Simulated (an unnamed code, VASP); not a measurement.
# CuI in VASP and in the unnamed code

POSCAR

```
CuI
1.0
    3.5037459921     -3.5931530553      0.0000000000
    3.5037459921      3.5931530553      0.0000000000
    0.0000000000      0.0000000000      4.3220095893
Cu I
2 2
Direct
    0.4168025109      0.5831974891      0.7500000000
    0.5831974891      0.4168025109      0.2500000000
    0.7779467703      0.2220532297      0.7500000000
    0.2220532297      0.7779467703      0.2500000000
```

File INCAR.step1:

```
ALGO = Normal
EDIFF = 1E-5
ENCUT = 520
GGA = PE
ISIF = 2
ISMEAR = 0
LASPH = T
LCHARG = F
LREAL = F
LWAVE = T
NBANDS = 26
NELM = 60
PREC = Accurate
SIGMA = 0.01
```

File INCAR.step2:

```
AEXX = 0.35
ALGO = Normal
EDIFF = 1E-7
ENCUT = 520
GGA = PE
HFSCREEN = 0.1
ISIF = 2
ISMEAR = 0
ISTART = 1
LASPH = T
LCHARG = F
LHFCALC = T
LREAL = F
LWAVE = F
NBANDS = 26
NELM = 60
PREC = Accurate
PRECFOCK = Normal
SIGMA = 0.01
```

File KPOINTS:

```
k-points
0
Gamma
  2 2 4
```

Input for the unnamed code:

```yaml
crystal:
  lattice:
    - [3.5037459921, -3.5931530553, 0.0]
    - [3.5037459921, 3.5931530553, 0.0]
    - [0.0, 0.0, 4.3220095893]
  atoms:
    - { symbol: Cu, position: [0.4168025109, 0.5831974891, 0.75] }
    - { symbol: Cu, position: [0.5831974891, 0.4168025109, 0.25] }
    - { symbol: I, position: [0.7779467703, 0.2220532297, 0.75] }
    - { symbol: I, position: [0.2220532297, 0.7779467703, 0.25] }
kpoints:
  mp_grid: { grid: [2, 2, 4] }
hamiltonian:
  xc: { exchange: pbe, correlation: pbe, exx: { coeff: 0.35, omega: 0.1 } }
scf:
  occupations: { method: fixed }
  n_extra_bands: 5
output:
  forces: true
  stress: true
  eigenvalues: true
```

Alike in both runs: task single point; functional PBE-based screened hybrid with a share of 0.35 of exact exchange and HFSCREEN = 0.1; k mesh 2 × 2 × 4; no spin polarisation.

|  | VASP | unnamed code |
| --- | --- | --- |
| version | VASP 6.6.1 | unnamed code |
| potentials or method | VASP PAW PBE potentials, release 64 (Cu, I) | plane waves |
| plane-wave cutoff (eV) | 520 | 420 |
| occupations | gaussian, width 0.01 eV | fixed |
| valence electrons in the cell | 36 | 72 |

|  | VASP | unnamed code | unnamed code less VASP |
| --- | --- | --- | --- |
| gap on the k mesh at the Fermi level (eV) | 3.18 | 3.21 | +0.034 |
| pressure (GPa) | 1.9 | 2.3 | +0.35 |
| traceless stress, the component that is largest in VASP (GPa) | 0.82 | 0.82 | +0.002 |
| rms of the force components (eV/Å) | 0.095 | 0.094 | -0.0008 |

VASP's potentials were made for PBE, not for PBE-based screened hybrid. Atom by atom the forces differ by 0.001 eV/Å (rms over components). VASP's potentials hold 36 valence electrons a cell and the unnamed code's 72, so a difference there can come from the potentials and not from the codes. The unnamed code's warnings: stress exchange threshold loose, stress scf threshold loose.

The k mesh is coarse, so the values compare programs but aren't converged. Neither program's run includes spin-orbit coupling.

How long it took:

|  | VASP | unnamed code |
| --- | --- | --- |
| wall time | not given | 17 s |
| run on | 1 core | 4 threads |
| processor | AMD EPYC 7571 | Arm Neoverse V1 |
| launch command | `mpirun -np 1 vasp_std > vasp.out` | `dft run input.yaml --threads 4 --pin off --max-ram 4608MiB --backend cpu --events-out ev --progress --plain --runs-dir out` |

Each run was timed once on a shared host, so it is rough. A run may also have computed things that aren't shown. The unnamed code was a development build. These times show the scale of the cost.
